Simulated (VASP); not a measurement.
A run of VASP 6.6.1 is set up as follows.

File INCAR:

```
SYSTEM = Ac2N
ALGO = Fast ; EDIFF = 1E-6
ENCUT = 520 ; GGA = PS
ISIF = 2 ; ISMEAR = 0
LASPH = .True. ; LCHARG = .False.
LREAL = .False. ; LWAVE = .False.
NBANDS = 20 ; NELM = 100
PREC = Accurate ; SIGMA = 0.05
```

The input KPOINTS:

```
k-points
0
Gamma
  10 10 10
  0 0 0
```

POSCAR

```
Ac2N
1.0
    0.0000000000      3.2996002506      3.2996002506
    3.2996002506      0.0000000000      3.2996002506
    3.2996002506      3.2996002506      0.0000000000
Ac N
2 1
Direct
    0.2500000000      0.2500000000      0.2500000000
    0.7500000000      0.7500000000      0.7500000000
    0.0000000000      0.0000000000      0.0000000000
```

Potentials or basis: VASP PAW PBE potentials, release 64 (Ac, N).

Launch:

```sh
$ cat potpaw_PBE.64/Ac/POTCAR potpaw_PBE.64/N/POTCAR > POTCAR
$ mpirun -np 1 vasp_std > vasp.out
```

Question: Estimate the band gap on the k mesh.

Answer: Zero (an odd number of electrons rules out a gap without spin polarisation).

Question: Estimate the pressure.

Answer: 0.1 GPa.

Caveat: the PAW data sets were made with another functional, which shifts forces and pressure a little; spin-orbit coupling is left out, which moves the levels of the heavy elements.

Timing: the PBEsol single point behind this (3 atoms in its input) took 97 s on one MPI rank of Intel Xeon 6975P-C (Granite Rapids). The host was shared, so the time is rough.
